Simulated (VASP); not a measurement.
TiCo:

```xyz
2
Lattice="2.9861 0.0000 0.0000 0.0000 2.9861 0.0000 0.0000 0.0000 2.9861" Properties=species:S:1:pos:R:3 pbc="T T T"
Co    1.4931    1.4931    1.4931
Ti    0.0000    0.0000    0.0000
```

- Program: VASP 6.6.1
- Task: relaxation of cell and atoms
- Functional: RPBE
- Dispersion: D4
- Potentials or basis: VASP PAW PBE potentials, release 64 (Co, Ti_sv)
- Cutoff: 600 eV
- k mesh: 9 × 9 × 9
- Occupations: fermi-dirac, width 0.05 eV
- Spin: collinear spin, ferromagnetic start
- Starting moments: [2.0, 1.0] μB

At the start: pressure -3.3 GPa; volume 13.31 Å³/atom.

Problem. How do energy, volume and symmetry change on relaxing?

Solution. Over 3 steps the energy falls by 2.8 meV/atom and the volume is 13.04 Å³/atom (-2.1 %); space group Pm-3m (No. 221, to 0.1 Å) before and after; moment 0.80 μB per cell.

The path:
```tsv
step	energy change (eV)	largest force (eV/Å)	pressure (GPa)	volume (Å³)
1	0.0000	0.0000	-3.26	26.63
2	-0.0010	0.0000	3.20	25.60
3	-0.0057	0.0000	0.07	26.08
```

Final structure:
```cif
data_structure
_symmetry_space_group_name_H-M 'P 1'
_symmetry_Int_Tables_number 1
_cell_length_a 2.9655
_cell_length_b 2.9655
_cell_length_c 2.9655
_cell_angle_alpha 90.000
_cell_angle_beta 90.000
_cell_angle_gamma 90.000
_cell_volume 26.08
loop_
_atom_site_label
_atom_site_type_symbol
_atom_site_fract_x
_atom_site_fract_y
_atom_site_fract_z
_atom_site_occupancy
Co1 Co 0.50000 0.50000 0.50000 1
Ti1 Ti 0.00000 0.00000 0.00000 1
```

Caveat: the PAW data sets were made with another functional, which shifts forces and pressure a little.

Cost: the RPBE+D4 cell relaxation behind this (2 atoms in its input) took 40 s of wall time on one MPI rank of Intel Xeon 6975P-C (Granite Rapids). Launch command: `mpirun -np 1 vasp_std > vasp.out`. The host was shared with other jobs, which can slow a run.
